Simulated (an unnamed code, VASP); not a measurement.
## ZnSe in VASP and in the unnamed code

```
Zn Se
1.0
     0.00000    2.78376    2.78376
     2.78376    0.00000    2.78376
     2.78376    2.78376    0.00000
Zn Se
1 1
Direct
  0.99820 0.99820 0.99820
  0.75000 0.75000 0.75000
```

Change from the starting cell: atom 1 moved by [-0.01, -0.01, -0.01] A, PAW files.

Alike in both runs: task single point; functional LDA; k mesh 8 × 8 × 8; non-collinear spin, spin-orbit coupling.

|  | VASP | unnamed code |
| --- | --- | --- |
| version | VASP 6.6.1 | unnamed code |
| potentials or method | VASP PAW LDA potentials, release 64 (Zn, Se) | PAW with the unnamed code's default frozen-core files, fully relativistic files with spin-orbit coupling |
| plane-wave cutoff (eV) | 500 | 420 |
| occupations | gaussian, width 0.01 eV | fixed |
| valence electrons in the cell | 18 | 28 |

```csv
,VASP,unnamed code,unnamed code less VASP
pressure (GPa),0.4,0.0,-0.40
"traceless stress, the component that is largest in VASP (GPa)",0.25,0.24,-0.009
rms of the force components (eV/Å),0.066,0.065,-0.0010
```

LDA's correlation is that of Perdew and Zunger in VASP and of Perdew and Wang (1992) in the unnamed code. Atom by atom the forces differ by 0.001 eV/Å (rms over components). VASP's potentials hold 18 valence electrons a cell and the unnamed code's 28, so a difference there can come from the potentials and not from the codes.

How long it took:

- unnamed code: 39 s of wall time on 1 thread of an Arm Neoverse V1, started by `dft run input.yaml --threads 1 --pin off --max-ram 3072MiB --backend cpu --events-out ev --progress --plain --runs-dir out`.

Each time is that of a single run on a host shared with other jobs, which can slow it. A time includes anything else that the run computed. The unnamed code was a development build. These times show the scale of the cost.
